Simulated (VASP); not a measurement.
# MoS2 (P-3m1) in VASP: single point with PBEsol

Aim: the single point of MoS2 with PBEsol.

Everything below comes from runs of VASP 6.6.1. Logs are shortened: lines on timing, memory, paths and dates and some standing lists are left out, and cuts for length are marked.

### Step 1. The cell of the first run

The structure is trigonal, space group P-3m1 (No. 164). Conventional cell: a = 3.227 Å, b = 3.227 Å, c = 6.312 Å, α = 90.00°, β = 90.00°, γ = 120.00°. Mo (site symmetry -3m) has 6 S at 2.42 Å and 6 Mo at 3.23 Å within 3.3 Å. S (site symmetry 3m) has 3 Mo at 2.42 Å and 6 S at 3.23 Å within 3.3 Å.

### Step 2. Single point, PBEsol

INCAR reads:

```
SYSTEM = MoS2
PREC = Accurate
ENCUT = 500
EDIFF = 1E-6
ISMEAR = 0
SIGMA = 0.1
LREAL = .FALSE.
LASPH = .TRUE.
NELM = 120
ALGO = Normal
ISIF = 2
LWAVE = .FALSE.
LCHARG = .FALSE.
GGA = PS
NBANDS = 20
GGA_COMPAT = .FALSE.
```

KPOINTS reads:

```
Automatic mesh
0
G
  8 8 4
  0 0 0
```

POSCAR reads:

```
MoS2
1.0
    3.2274650000      0.0000000000      0.0000000000
   -1.6137320000      2.7950660000      0.0000000000
    0.0000000000      0.0000000000      6.3124730000
Mo S
1 2
Direct
    0.0000000000      0.0000000000      0.5000000000
    0.3333333333      0.6666666667      0.2553190000
    0.6666666667      0.3333333333      0.7446810000
```

Potentials or basis: VASP PAW PBE potentials, release 64 (Mo_sv, S).

The run is started by

```bash
cat potpaw_PBE.64/Mo_sv/POTCAR potpaw_PBE.64/S/POTCAR > POTCAR
mpirun -np 1 vasp_std > vasp.out
```

OUTCAR:

```text
SYSTEM = MoS2
   PREC = Accurate
   ENCUT = 500
   EDIFF = 1E-6
   ISMEAR = 0
   LREAL = .FALSE.
   LASPH = .TRUE.
   NELM = 120
   ISIF = 2
   GGA = PS

 ion  position               nearest neighbor table
   1  0.000  0.000  0.500-   2 2.42   3 2.42   3 2.42   2 2.42   3 2.42   2 2.42
   2  0.333  0.667  0.255-   1 2.42   1 2.42   1 2.42
   3  0.667  0.333  0.745-   1 2.42   1 2.42   1 2.42

  LATTYP: Found a hexagonal cell.
 ALAT       =     3.2274650000
 C/A-ratio  =     1.9558610241

  Lattice vectors:

 A1 = (   3.2274650000,   0.0000000000,   0.0000000000)
 A2 = (  -1.6137320000,   2.7950660000,   0.0000000000)
 A3 = (   0.0000000000,   0.0000000000,   6.3124730000)

Analysis of symmetry for initial positions (statically):
=====================================================================
 Subroutine PRICEL returns:
 Original cell was already a primitive cell.

 Routine SETGRP: Setting up the symmetry group for a
 hexagonal supercell.

 Subroutine GETGRP returns: Found 12 space group operations
 (whereof 12 operations were pure point group operations)
 out of a pool of 24 trial point group operations.

The static configuration has the point symmetry D_3d.

Analysis of symmetry for dynamics (positions and initial velocities):
=====================================================================
 Subroutine PRICEL returns:
 Original cell was already a primitive cell.

 Routine SETGRP: Setting up the symmetry group for a
 hexagonal supercell.

 Subroutine GETGRP returns: Found 12 space group operations
 (whereof 12 operations were pure point group operations)
 out of a pool of 24 trial point group operations.

The dynamic configuration has the point symmetry D_3d.

 Subroutine INISYM returns: Found 12 space group operations
 (whereof 12 operations are pure point group operations),
 and found     1 'primitive' translations

----------------------------------------------------------------------------------------

                                     Primitive cell

  volume of cell :      56.9447

  direct lattice vectors                    reciprocal lattice vectors
     3.227465000  0.000000000  0.000000000     0.309840695  0.178886597  0.000000000
    -1.613732000  2.795066000  0.000000000     0.000000000  0.357773305  0.000000000
     0.000000000  0.000000000  6.312473000     0.000000000  0.000000000  0.158416519

  length of vectors
     3.227465000  3.227464161  6.312473000     0.357773212  0.357773305  0.158416519

  position of ions in fractional coordinates (direct lattice)
     0.000000000  0.000000000  0.500000000
     0.333333333  0.666666667  0.255319000
     0.666666667  0.333333333  0.744681000

  ion indices of the primitive-cell ions
   primitive index   ion index
                 1           1
                 2           2
                 3           3

----------------------------------------------------------------------------------------

 KPOINTS: Automatic mesh

Automatic generation of k-mesh.
 Grid dimensions read from file:
 generate k-points for:    8    8    4

 Generating k-lattice:

  Cartesian coordinates                     Fractional coordinates (reciprocal lattice)
     0.038730087  0.022360825  0.000000000     0.125000000 -0.000000000  0.000000000
     0.000000000  0.044721663  0.000000000     0.000000000  0.125000000  0.000000000
     0.000000000  0.000000000  0.039604130     0.000000000  0.000000000  0.250000000

  Length of vectors
     0.044721651  0.044721663  0.039604130

  Shift w.r.t. Gamma in fractional coordinates (k-lattice)
     0.000000000  0.000000000  0.000000000

 Subroutine IBZKPT returns following result:
 ===========================================

 Found     35 irreducible k-points:

 Following reciprocal coordinates:
            Coordinates               Weight
  0.000000  0.000000  0.000000      1.000000
  0.125000 -0.000000  0.000000      6.000000
  0.250000 -0.000000  0.000000      6.000000
  0.375000 -0.000000  0.000000      6.000000
  0.500000 -0.000000  0.000000      3.000000
  0.125000  0.125000  0.000000      6.000000
[... 16 lines left out ...]
 -0.125000  0.500000  0.250000     12.000000
  0.250000  0.250000  0.250000     12.000000
 [... further k-points ...]
   k-points           NKPTS =     35   k-points in BZ     NKDIM =     35   number of bands    NBANDS=     20
   number of dos      NEDOS =    301   number of ions     NIONS =      3
   total plane-waves  NPLWV =  27648
   dimension x,y,z NGX =    24 NGY =   24 NGZ =   48
   dimension x,y,z NGXF=    48 NGYF=   48 NGZF=   96
   ions per type =               1   2
   NGX,Y,Z   is equivalent  to a cutoff of  12.36, 12.36, 12.64 a.u.
   NGXF,Y,Z  is equivalent  to a cutoff of  24.72, 24.72, 25.28 a.u.
 SYSTEM =  MoS2
   PREC   = accura    normal or accurate (medium, high low for compatibility)
   ISTART =      0    job   : 0-new  1-cont  2-samecut
   ICHARG =      2    charge: 1-file 2-atom 10-const
   ISPIN  =      1    spin polarized calculation?
   LNONCOLLINEAR =      F non collinear calculations
   LSORBIT =      F    spin-orbit coupling
   LASPH  =      T    aspherical Exc in radial PAW
   ENCUT  =  500.0 eV  36.75 Ry    6.06 a.u.   5.88  5.88 11.51*2*pi/ulx,y,z
   NELM   =    120;   NELMIN=  2; NELMDL= -5     # of ELM steps
   EDIFF  = 0.1E-05   stopping-criterion for ELM
   LREAL  =      F    real-space projection
   EDIFFG = 0.1E-04   stopping-criterion for IOM
   NSW    =      0    number of steps for IOM
   IBRION =     -1    ionic relax: 0-MD 1-quasi-New 2-CG
   NFREE  =      0    steps in history (QN), initial steepest desc. (CG)
   ISIF   =      2    stress and relaxation
   ISYM   =      2    0-nonsym 1-usesym 2-fastsym
   POTIM  = 0.5000    time-step for ionic-motion
   TEBEG  =    0.0;   TEEND  =   0.0 temperature during run
   PSTRESS=    0.0 pullay stress
   NELECT =      26.0000    total number of electrons
   NUPDOWN=      -1.0000    fix difference up-down
   EMIN   =  10.00;   EMAX   =-10.00  energy-range for DOS
   EFERMI =   0.00;   METHOD = LEGACY
   ISMEAR =     0;   SIGMA  =   0.10  broadening in eV -4-tet -1-fermi 0-gaus
   EFERMI_NEDOS =   21; number of points for ismear=-14 and -15
   IALGO  =     38    algorithm
   IMIX   =      4    mixing-type and parameters
     AMIX     =   0.40;   BMIX     =  1.00
     AMIX_MAG =   1.60;   BMIX_MAG =  1.00
  volume/ion in A,a.u.               =      18.98       128.09
  Fermi-wavevector in a.u.,A,eV,Ry     =   1.260612  2.382212 21.621611  1.589144
  Thomas-Fermi vector in A             =   2.394113
   LORBIT       =      0    0 simple, 1 ext, 2 COOP (PROOUT), +10 PAW based schemes
   GGA     = PS    functional components
   LHFCALC =     F    Hartree Fock is set to
   AEXX    =    0.0000 exact exchange contribution
   IVDW    =     0    specifies the selected vdW correction
   LEPSILON=     F    determine dielectric tensor
   LRPA    =     F    only Hartree local field effects (RPA)
 non-spin polarized calculation
 Gauss-broadening in eV      SIGMA  =   0.10
  energy-cutoff  :      500.00
  volume of cell :       56.94
 maximum number of plane-waves:      1464
 NGX is ok and might be reduce to    24

 number of electron      26.0000001 magnetization

 Free energy of the ion-electron system (eV)
  ---------------------------------------------------
  ext. energy  EPLUGINS =         0.00000000
  ---------------------------------------------------
  free energy    TOTEN  =       -22.56332554 eV

  energy without entropy =      -22.55521238  energy(sigma->0) =      -22.55926896

 E-fermi :   6.8368     XC(G=0): -10.6253

 val. band max:        6.8248394727   @ k =   0.2500   0.2500   0.5000
 cond. band min:       6.8570737991   @ k =   0.1250  -0.0000   0.0000
 fundamental gap:      0.0322343264
 Fermi energy:         6.8367868351

 k-point     1 :       0.0000    0.0000    0.0000
  band No.  band energies     occupation
      1     -54.8472      2.00000
      2     -28.9090      2.00000
      3     -28.8817      2.00000
      4     -28.8817      2.00000
      5      -7.9889      2.00000
      6      -6.5265      2.00000
[... 12 lines left out ...]
     19      12.9033      0.00000
     20      16.3823      0.00000

 k-point     2 :       0.1250   -0.0000    0.0000
  band No.  band energies     occupation
      1     -54.8426      2.00000
      2     -28.9308      2.00000
      3     -28.8994      2.00000
      4     -28.8929      2.00000
      5      -7.7548      2.00000
      6      -6.4770      2.00000
[... 12 lines left out ...]
     19      13.8780      0.00000
     20      15.8417      0.00000

 k-point     3 :       0.2500   -0.0000    0.0000
  band No.  band energies     occupation
      1     -54.8314      2.00000
      2     -29.0476      2.00000
      3     -28.9200      2.00000
      4     -28.8761      2.00000
      5      -7.1369      2.00000
      6      -6.3420      2.00000
[... 12 lines left out ...]
     19      14.3735      0.00000
     20      15.0426      0.00000

 k-point     4 :       0.3750   -0.0000    0.0000
  band No.  band energies     occupation
      1     -54.8201      2.00000
      2     -29.1622      2.00000
      3     -28.9468      2.00000
      4     -28.8526      2.00000
      5      -6.5213      2.00000
      6      -6.0458      2.00000
[... 12 lines left out ...]
     19      13.6057      0.00000
     20      14.6509      0.00000

 k-point     5 :       0.5000   -0.0000    0.0000
  band No.  band energies     occupation
      1     -54.8155      2.00000
      2     -29.2091      2.00000
      3     -28.9579      2.00000
      4     -28.8429      2.00000
      5      -6.3812      2.00000
      6      -5.7201      2.00000
[... 12 lines left out ...]
     19      13.6665      0.00000
     20      15.1526      0.00000
[... 353 lines left out ...]
      6      -6.3279      2.00000
[... 12 lines left out ...]
     19      14.6420      0.00000
     20      15.2672      0.00000

 k-point    22 :       0.3750    0.1250    0.2500
  band No.  band energies     occupation
      1     -54.8155      2.00000
      2     -29.1832      2.00000
      3     -28.9847      2.00000
      4     -28.8430      2.00000
      5      -6.3466      2.00000
      6      -5.7649      2.00000
[... 12 lines left out ...]
     19      13.7335      0.00000
     20      15.0671      0.00000

 k-point    23 :      -0.1250    0.5000    0.2500
  band No.  band energies     occupation
      1     -54.8155      2.00000
      2     -29.1832      2.00000
      3     -28.9847      2.00000
      4     -28.8430      2.00000
      5      -6.2967      2.00000
      6      -5.8312      2.00000
[... 12 lines left out ...]
     19      13.7952      0.00000
     20      15.0967      0.00000

 k-point    24 :       0.2500    0.2500    0.2500
  band No.  band energies     occupation
      1     -54.8155      2.00000
      2     -29.1471      2.00000
      3     -29.0218      2.00000
      4     -28.8430      2.00000
      5      -6.1453      2.00000
      6      -6.0041      2.00000
[... 12 lines left out ...]
     19      14.1058      0.00000
     20      15.5650      0.00000

 [... further k-points ...]

------------------------ aborting loop because EDIFF is reached ----------------------------------------

  FORCE on cell =-STRESS in cart. coord.  units (eV):
  Direction    XX          YY          ZZ          XY          YZ          ZX
  --------------------------------------------------------------------------------------
  -------------------------------------------------------------------------------------
  Total       -1.5923243     -1.5923235     -0.4276813     -0.0000003      0.0000000      0.0000000
  in kB      -44.8011298    -44.8011081    -12.0331039     -0.0000080      0.0000000      0.0000000
  external PRESSURE =     -33.8784473 kB  Pullay stress =       0.0000000 kB

 VOLUME and BASIS-vectors are now :
 -----------------------------------------------------------------------------
  energy-cutoff  :      500.00
  volume of cell :       56.94
      direct lattice vectors                 reciprocal lattice vectors
     3.227465000  0.000000000  0.000000000     0.309840695  0.178886597  0.000000000
    -1.613732000  2.795066000  0.000000000     0.000000000  0.357773305  0.000000000
     0.000000000  0.000000000  6.312473000     0.000000000  0.000000000  0.158416519

 POSITION                                       TOTAL-FORCE (eV/Angst)
 -----------------------------------------------------------------------------------
      0.00000      0.00000      3.15624         0.000000      0.000000      0.000000
      0.00000      1.86338      1.61169        -0.000000      0.000000     -0.012646
      1.61373      0.93169      4.70078         0.000000     -0.000000      0.012646
 -----------------------------------------------------------------------------------
    total drift:                                0.000000      0.000000      0.000000

  FREE ENERGIE OF THE ION-ELECTRON SYSTEM (eV)
  ---------------------------------------------------
  free  energy   TOTEN  =       -22.5633255400 eV

  energy  without entropy=      -22.5552123778  energy(sigma->0) =      -22.55926896
```

It took 27 s on 1 thread of Intel Xeon 8481C, shared host; peak memory 0.19 GiB.

Results:

| Item | Value |
| --- | --- |
| Free energy | -22.5633 eV |
| Pressure | -3.4 GPa |
| Largest force | 0.013 eV/Å |
| Band gap on the k mesh | zero (bands 13 and 14 overlap by 0.55 eV) |

Forces on the atoms (eV/Å):
```
Mo   0.000  0.000  0.000
S    0.000  0.000 -0.013
S    0.000  0.000  0.013
```

Levels at points of the mesh, in eV from the Fermi level:
| k point | band 9 | band 10 | band 11 | band 12 | band 13 | band 14 | band 15 | band 16 | band 17 | band 18 |
| --- | --- | --- | --- | --- | --- | --- | --- | --- | --- | --- |
| (0.00, 0.00, 0.00) | -4.04 | -1.83 | -1.09 | -0.96 | -0.96 | -0.31 | -0.31 | 3.21 | 3.21 | 5.98 |
| (0.50, 0.00, 0.00) | -4.77 | -4.10 | -3.20 | -1.77 | -1.74 | 0.94 | 1.71 | 3.64 | 3.78 | 5.53 |
| (0.00, 0.00, 0.50) | -4.03 | -3.61 | -0.96 | -0.96 | -0.37 | -0.37 | -0.08 | 3.37 | 3.37 | 5.96 |
| (0.50, 0.00, 0.50) | -4.77 | -4.15 | -2.40 | -2.12 | -1.61 | 0.94 | 1.73 | 3.31 | 4.48 | 4.81 |

Caveat: the cell stands under tension; the PAW data sets were made with another functional, which shifts forces and pressure a little; this functional lacks dispersion, which binds layers or chains, so the pressure and a relaxed spacing across them are unreliable.

The gap in the log of VASP goes by the Fermi energy; the results here count the filled bands.